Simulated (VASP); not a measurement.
# Mg (I4/mmm) in VASP: notebook

The runs below take Mg through single point, with LDA.

Program: VASP 6.6.1. These are calculated values, not measurements. Logs are shortened: lines on timing, memory, paths and dates and some standing lists are left out, and cuts for length are marked.

## Step 1: The cell of the first run

It takes space group I4/mmm (No. 139, tetragonal). Conventional cell: a = 3.457 Å, b = 3.457 Å, c = 3.634 Å, α = 90.00°, β = 90.00°, γ = 90.00°. Mg (site symmetry 4/mmm) has 14 Mg at 3.05 to 3.63 Å within 4.0 Å.

## Step 2: Single point, LDA (strain -0.025 along x and y, +0.025 along z)

The input, INCAR:

```
SYSTEM = Mg
PREC     = Accurate       ! precision mode
ENCUT    = 520            ! plane-wave cutoff, eV
EDIFF    = 1E-6           ! SCF threshold, eV
ISMEAR   = 0              ! smearing method
SIGMA    = 0.15           ! smearing width, eV
LREAL    = .False.        ! projectors in reciprocal space
LASPH    = .True.         ! aspherical terms in the spheres
NELM     = 80             ! most SCF steps
ALGO     = Normal         ! electronic algorithm
ISIF     = 2              ! what is computed and relaxed
LWAVE    = .False.        ! write WAVECAR
LCHARG   = .False.        ! write CHGCAR
GGA      = CA             ! functional
NBANDS   = 7              ! bands
```

The input, KPOINTS:

```
regular mesh
0
Gamma
  18 18 18
  0 0 0
```

The input, POSCAR:

```
Mg
1.0
   -1.7284453843      1.7284453843      1.8170836091
    1.7284453843     -1.7284453843      1.8170836091
    1.7284453843      1.7284453843     -1.8170836091
Mg
1
Direct
    0.0000000000      0.0000000000      0.0000000000
```

Potentials or basis: VASP PAW LDA potentials, release 64 (Mg).

Run with:

```sh
cat potpaw_LDA.64/Mg/POTCAR > POTCAR
mpirun -np 1 vasp_std > vasp.out
```

OUTCAR:

```text
SYSTEM = Mg
   PREC = Accurate
   ENCUT = 520
   EDIFF = 1E-6
   ISMEAR = 0
   LREAL = .False.
   LASPH = .True.
   NELM = 80
   ISIF = 2
   GGA = CA

 ion  position               nearest neighbor table
   1  0.000  0.000  0.000-

  LATTYP: Found a body centered tetragonal cell.
 ALAT       =     3.4568907686
 C/A-ratio  =     1.0512820513

  Lattice vectors:

 A1 = (  -1.7284453843,   1.7284453843,   1.8170836091)
 A2 = (   1.7284453843,  -1.7284453843,   1.8170836091)
 A3 = (   1.7284453843,   1.7284453843,  -1.8170836091)

Analysis of symmetry for initial positions (statically):
=====================================================================
 Subroutine PRICEL returns:
 Original cell was already a primitive cell.

 Routine SETGRP: Setting up the symmetry group for a
 body centered tetragonal supercell.

 Subroutine GETGRP returns: Found 16 space group operations
 (whereof 16 operations were pure point group operations)
 out of a pool of 16 trial point group operations.

The static configuration has the point symmetry D_4h.

Analysis of symmetry for dynamics (positions and initial velocities):
=====================================================================
 Subroutine PRICEL returns:
 Original cell was already a primitive cell.

 Routine SETGRP: Setting up the symmetry group for a
 body centered tetragonal supercell.

 Subroutine GETGRP returns: Found 16 space group operations
 (whereof 16 operations were pure point group operations)
 out of a pool of 16 trial point group operations.

The dynamic configuration has the point symmetry D_4h.

 Subroutine INISYM returns: Found 16 space group operations
 (whereof 16 operations are pure point group operations),
 and found     1 'primitive' translations

----------------------------------------------------------------------------------------

                                     Primitive cell

  volume of cell :      21.7143

  direct lattice vectors                    reciprocal lattice vectors
    -1.728445384  1.728445384  1.817083609     0.000000000  0.289277292  0.275166205
     1.728445384 -1.728445384  1.817083609     0.289277292  0.000000000  0.275166205
     1.728445384  1.728445384 -1.817083609     0.289277292  0.289277292  0.000000000

  length of vectors
     3.045790494  3.045790494  3.045790494     0.399246530  0.399246530  0.409099870

  position of ions in fractional coordinates (direct lattice)
     0.000000000  0.000000000  0.000000000

  ion indices of the primitive-cell ions
   primitive index   ion index
                 1           1

----------------------------------------------------------------------------------------

 KPOINTS: regular mesh

Automatic generation of k-mesh.
 Grid dimensions read from file:
 generate k-points for:   18   18   18

 Generating k-lattice:

  Cartesian coordinates                     Fractional coordinates (reciprocal lattice)
     0.000000000  0.016070961  0.015287011     0.055555556 -0.000000000  0.000000000
     0.016070961  0.000000000  0.015287011    -0.000000000  0.055555556  0.000000000
     0.016070961  0.016070961  0.000000000     0.000000000  0.000000000  0.055555556

  Length of vectors
     0.022180363  0.022180363  0.022727771

  Shift w.r.t. Gamma in fractional coordinates (k-lattice)
     0.000000000  0.000000000  0.000000000

 Subroutine IBZKPT returns following result:
 ===========================================

 Found    480 irreducible k-points:

 Following reciprocal coordinates:
            Coordinates               Weight
  0.000000  0.000000  0.000000      1.000000
  0.055556 -0.000000  0.000000      8.000000
  0.111111 -0.000000  0.000000      8.000000
  0.166667 -0.000000  0.000000      8.000000
  0.222222 -0.000000  0.000000      8.000000
  0.277778  0.000000  0.000000      8.000000
[... 16 lines left out ...]
 -0.277778  0.055556  0.000000     16.000000
 -0.222222  0.055556 -0.000000     16.000000
 [... further k-points ...]
   k-points           NKPTS =    480   k-points in BZ     NKDIM =    480   number of bands    NBANDS=      7
   number of dos      NEDOS =    301   number of ions     NIONS =      1
   total plane-waves  NPLWV =  13824
   dimension x,y,z NGX =    24 NGY =   24 NGZ =   24
   dimension x,y,z NGXF=    48 NGYF=   48 NGZF=   48
   ions per type =               1
   NGX,Y,Z   is equivalent  to a cutoff of  13.10, 13.10, 13.10 a.u.
   NGXF,Y,Z  is equivalent  to a cutoff of  26.20, 26.20, 26.20 a.u.
 SYSTEM =  Mg
   PREC   = accura    normal or accurate (medium, high low for compatibility)
   ISTART =      0    job   : 0-new  1-cont  2-samecut
   ICHARG =      2    charge: 1-file 2-atom 10-const
   ISPIN  =      1    spin polarized calculation?
   LNONCOLLINEAR =      F non collinear calculations
   LSORBIT =      F    spin-orbit coupling
   LASPH  =      T    aspherical Exc in radial PAW
   ENCUT  =  520.0 eV  38.22 Ry    6.18 a.u.   5.66  5.66  5.66*2*pi/ulx,y,z
   NELM   =     80;   NELMIN=  2; NELMDL= -5     # of ELM steps
   EDIFF  = 0.1E-05   stopping-criterion for ELM
   LREAL  =      F    real-space projection
   EDIFFG = 0.1E-04   stopping-criterion for IOM
   NSW    =      0    number of steps for IOM
   IBRION =     -1    ionic relax: 0-MD 1-quasi-New 2-CG
   NFREE  =      0    steps in history (QN), initial steepest desc. (CG)
   ISIF   =      2    stress and relaxation
   ISYM   =      2    0-nonsym 1-usesym 2-fastsym
   POTIM  = 0.5000    time-step for ionic-motion
   TEBEG  =    0.0;   TEEND  =   0.0 temperature during run
   PSTRESS=    0.0 pullay stress
   NELECT =       2.0000    total number of electrons
   NUPDOWN=      -1.0000    fix difference up-down
   EMIN   =  10.00;   EMAX   =-10.00  energy-range for DOS
   EFERMI =   0.00;   METHOD = LEGACY
   ISMEAR =     0;   SIGMA  =   0.15  broadening in eV -4-tet -1-fermi 0-gaus
   EFERMI_NEDOS =   21; number of points for ismear=-14 and -15
   IALGO  =     38    algorithm
   IMIX   =      4    mixing-type and parameters
     AMIX     =   0.40;   BMIX     =  1.00
     AMIX_MAG =   1.60;   BMIX_MAG =  1.00
  volume/ion in A,a.u.               =      21.71       146.54
  Fermi-wavevector in a.u.,A,eV,Ry     =   0.739326  1.397124  7.436988  0.546603
  Thomas-Fermi vector in A             =   1.833462
   LORBIT       =      0    0 simple, 1 ext, 2 COOP (PROOUT), +10 PAW based schemes
   GGA     = CA    functional components
   LHFCALC =     F    Hartree Fock is set to
   AEXX    =    0.0000 exact exchange contribution
   IVDW    =     0    specifies the selected vdW correction
   LEPSILON=     F    determine dielectric tensor
   LRPA    =     F    only Hartree local field effects (RPA)
 non-spin polarized calculation
 Gauss-broadening in eV      SIGMA  =   0.15
  energy-cutoff  :      520.00
  volume of cell :       21.71
 maximum number of plane-waves:       599
   NGX = 11   NGY = 11   NGZ = 11

 number of electron       2.0000000 magnetization

 Free energy of the ion-electron system (eV)
  ---------------------------------------------------
  ext. energy  EPLUGINS =         0.00000000
  ---------------------------------------------------
  free energy    TOTEN  =        -1.78368328 eV

  energy without entropy =       -1.77942367  energy(sigma->0) =       -1.78155347

 E-fermi :   2.7896     XC(G=0):  -8.8644

 val. band max:        2.7856251799   @ k =  -0.1667  -0.4444   0.1111
 cond. band min:       2.8110899350   @ k =   0.4444  -0.0000   0.0000
 fundamental gap:      0.0254647552
 Fermi energy:         2.7895624016

 k-point     1 :       0.0000    0.0000    0.0000
  band No.  band energies     occupation
      1      -4.3947      2.00000
      2      15.7788      0.00000
      3      15.7788      0.00000
      4      16.7689      0.00000
      5      17.6768      0.00000
      6      18.0426      0.00000
      7      18.3382      0.00000

 k-point     2 :       0.0556   -0.0000    0.0000
  band No.  band energies     occupation
      1      -4.3205      2.00000
      2      14.9046      0.00000
      3      15.4535      0.00000
      4      16.3857      0.00000
      5      17.0299      0.00000
      6      17.8086      0.00000
      7      18.5443      0.00000

 k-point     3 :       0.1111   -0.0000    0.0000
  band No.  band energies     occupation
      1      -4.0984      2.00000
      2      13.0956      0.00000
      3      14.8021      0.00000
      4      15.6343      0.00000
      5      16.4330      0.00000
      6      17.2479      0.00000
      7      18.6175      0.00000

 k-point     4 :       0.1667   -0.0000    0.0000
  band No.  band energies     occupation
      1      -3.7294      2.00000
      2      11.1617      0.00000
      3      14.1170      0.00000
      4      14.8688      0.00000
      5      15.7801      0.00000
      6      16.7235      0.00000
      7      18.7739      0.00000

 k-point     5 :       0.2222   -0.0000    0.0000
  band No.  band energies     occupation
      1      -3.2152      2.00000
      2       9.2794      0.00000
      3      13.4859      0.00000
      4      14.1979      0.00000
      5      15.1562      0.00000
      6      16.2228      0.00000
      7      19.0670      0.00000

 k-point     6 :       0.2778    0.0000    0.0000
  band No.  band energies     occupation
      1      -2.5585      2.00000
      2       7.4903      0.00000
      3      12.9405      0.00000
      4      13.6511      0.00000
      5      14.6245      0.00000
      6      15.7538      0.00000
      7      19.4917      0.00000

 k-point     7 :       0.3333   -0.0000    0.0000
  band No.  band energies     occupation
      1      -1.7625      2.00000
      2       5.8095      0.00000
      3      12.4998      0.00000
      4      13.2322      0.00000
      5      14.2055      0.00000
      6      15.3503      0.00000
      7      20.0339      0.00000
[... 121 lines left out ...]
 k-point    20 :      -0.4444    0.0556   -0.0000
  band No.  band energies     occupation
      1      -0.2374      2.00000
      2       3.5275      0.00000
      3      11.2074      0.00000
      4      12.5465      0.00000
      5      14.3291      0.00000
      6      15.6598      0.00000
      7      20.1254      0.00000

 k-point    21 :      -0.3889    0.0556    0.0000
  band No.  band energies     occupation
      1      -1.2348      2.00000
      2       5.0242      0.00000
      3      11.5167      0.00000
      4      12.7324      0.00000
      5      14.6263      0.00000
      6      15.8146      0.00000
      7      19.4318      0.00000

 k-point    22 :      -0.3333    0.0556   -0.0000
  band No.  band energies     occupation
      1      -2.1017      2.00000
      2       6.6423      0.00000
      3      11.9586      0.00000
      4      13.0320      0.00000
      5      15.0467      0.00000
      6      16.0449      0.00000
      7      18.8711      0.00000

 k-point    23 :      -0.2778    0.0556    0.0000
  band No.  band energies     occupation
      1      -2.8316      2.00000
      2       8.3722      0.00000
      3      12.5307      0.00000
      4      13.4402      0.00000
      5      15.5862      0.00000
      6      16.2992      0.00000
      7      18.4953      0.00000

 k-point    24 :      -0.2222    0.0556   -0.0000
  band No.  band energies     occupation
      1      -3.4206      2.00000
      2      10.2021      0.00000
      3      13.2284      0.00000
      4      13.9468      0.00000
      5      16.2327      0.00000
      6      16.5003      0.00000
      7      18.3653      0.00000

 [... further k-points ...]

------------------------ aborting loop because EDIFF is reached ----------------------------------------

  FORCE on cell =-STRESS in cart. coord.  units (eV):
  Direction    XX          YY          ZZ          XY          YZ          ZX
  --------------------------------------------------------------------------------------
  -------------------------------------------------------------------------------------
  Total       -0.0903086     -0.0903086     -0.0515619      0.0000000      0.0000000      0.0000000
  in kB       -6.6633601     -6.6633601     -3.8044606      0.0000000      0.0000000      0.0000000
  external PRESSURE =      -5.7103936 kB  Pullay stress =       0.0000000 kB

 VOLUME and BASIS-vectors are now :
 -----------------------------------------------------------------------------
  energy-cutoff  :      520.00
  volume of cell :       21.71
      direct lattice vectors                 reciprocal lattice vectors
    -1.728445384  1.728445384  1.817083609     0.000000000  0.289277292  0.275166205
     1.728445384 -1.728445384  1.817083609     0.289277292  0.000000000  0.275166205
     1.728445384  1.728445384 -1.817083609     0.289277292  0.289277292  0.000000000

 POSITION                                       TOTAL-FORCE (eV/Angst)
 -----------------------------------------------------------------------------------
      0.00000      0.00000      0.00000        -0.000000      0.000000      0.000000
 -----------------------------------------------------------------------------------
    total drift:                                0.000000      0.000000      0.000000

  FREE ENERGIE OF THE ION-ELECTRON SYSTEM (eV)
  ---------------------------------------------------
  free  energy   TOTEN  =        -1.7836832768 eV

  energy  without entropy=       -1.7794236663  energy(sigma->0) =       -1.78155347
```

Wall time 13 s (1 thread of Intel Xeon 8481C, shared host); peak memory 0.19 GiB.

What came out:

```
Free energy            : -1.7837 eV
Pressure               : -0.6 GPa
Band gap on the k mesh : zero (bands 1 and 2 overlap by 4.26 eV)
```

Stress tensor (GPa, compression positive):
```
-0.67  0.00  0.00
 0.00 -0.67  0.00
 0.00  0.00 -0.38
```

Caveat: the cell differs from its parent crystal (strain -0.025 along x and y, +0.025 along z).

## Step 3: Single point, LDA (strain -0.050 along x and y, +0.000 along z)

The input, INCAR:

```
SYSTEM = Mg
ALGO = Normal
EDIFF = 1E-6
ENCUT = 520
GGA = CA
ISIF = 2
ISMEAR = 0
LASPH = .True.
LCHARG = .False.
LREAL = .False.
LWAVE = .False.
NBANDS = 7
NELM = 80
PREC = Accurate
SIGMA = 0.15
```

The input, KPOINTS:

```
k-points
0
Gamma
  18 18 18
  0 0 0
```

The input, POSCAR:

```
Mg
1.0
   -1.6841262719      1.6841262719      1.7727644967
    1.6841262719     -1.6841262719      1.7727644967
    1.6841262719      1.6841262719     -1.7727644967
Mg
1
Direct
    0.0000000000      0.0000000000      0.0000000000
```

Potentials or basis: VASP PAW LDA potentials, release 64 (Mg).

Run with:

```sh
cat potpaw_LDA.64/Mg/POTCAR > POTCAR
mpirun -np 1 vasp_std > vasp.out
```

Wall time 22 s (1 thread of Intel Xeon 8481C, shared host); peak memory 0.18 GiB.

It converged, with:

```yaml
Free_energy: -1.7735 eV
Pressure: 2.8 GPa
Band_gap_on_the_k_mesh: zero (bands 1 and 2 overlap by 4.43 eV)
```

Stress tensor (GPa, compression positive):
```
2.72 0.00 0.00
0.00 2.72 0.00
0.00 0.00 2.99
```

Levels at points of the mesh, in eV from the Fermi level:
```csv
k point,band 1,band 2,band 3,band 4,band 5,band 6
"(0.00, 0.00, 0.00)",-7.53,13.49,13.49,14.56,15.46,16.31
"(0.50, 0.00, 0.00)",-1.74,-1.05,9.43,10.58,11.44,12.67
"(0.50, 0.50, 0.00)",-1.49,-0.68,8.49,9.66,10.41,12.30
"(0.50, 0.50, 0.50)",3.38,3.75,4.37,4.66,4.66,8.84
```

Caveat: the cell differs from its parent crystal (strain -0.050 along x and y, +0.000 along z).

The gap in the log of VASP goes by the Fermi energy; the results here count the filled bands.